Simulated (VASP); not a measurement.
**NaI: elastic constants with PBEsol**

NaI:

```
Na I
1.0
     0.00000    3.03543    3.03543
     3.03543    0.00000    3.03543
     3.03543    3.03543    0.00000
Na I
1 1
Direct
  0.00000 0.00000 0.00000
  0.50000 0.50000 0.50000
```

- Program: VASP 6.6.1
- Task: elastic constants
- Functional: PBEsol
- Potentials or basis: VASP PAW PBE potentials, release 64 (Na_pv, I)
- Cutoff: 600 eV
- k mesh: 8 × 8 × 8
- Occupations: gaussian, width 0.01 eV
- Spin: no spin polarisation
- Dipole correction: no
- Ions in elastic constants: relaxed
- Further INCAR settings: ALGO = Normal; EDIFF = 1e-08; NBANDS = 14; IBRION = 6; POTIM = 0.015; NSW = 1; ISIF = 3

The elastic constants C11, C12, C44 are 77, 14, 8 GPa and the voigt bulk modulus is 35 GPa. The highest phonon frequency at Γ, LO-TO splitting left out is 172 cm⁻¹.

Phonon frequencies in cm⁻¹ (negative: imaginary):
```
              q point        frequencies
(0.000, 0.000, 0.000)  0 0 0 172 172 172
```

Elastic tensor in Voigt notation (GPa, in the Cartesian axes of the cell as first typed):
```
77 14 14  0  0  0
14 77 14  0  0  0
14 14 77  0  0  0
 0  0  0  8  0  0
 0  0  0  0  8  0
 0  0  0  0  0  8
```

Clamped-ion elastic tensor (GPa):
```
77 14 14  0  0  0
14 77 14  0  0  0
14 14 77  0  0  0
 0  0  0  8  0  0
 0  0  0  0  8  0
 0  0  0  0  0  8
```

Run time: 8.2 min on 1 thread of Intel(R) Xeon(R) 6975P-C (Granite Rapids), on a shared host, peak memory 0.37 GiB.

Pressure term: the cell is under a pressure of 4.1 GPa, the mean of the first three numbers on OUTCAR's first "in kB" line. With IBRION = 6, VASP's tables follow a convention in which the nine constants of the upper-left block (C11, C12, …, C33) lack the cell's pressure, while stability, moduli and sound speeds follow from the slopes of stress against strain, which include it. So 4.1 GPa was added to those nine, and the others, such as C44, are unchanged. That makes C11 77 GPa in place of 73, and the Voigt bulk modulus 35 GPa in place of 31.

Caveat: the cell is under stress, which shifts elastic constants; the PAW data sets were made with another functional, which shifts forces and pressure a little.
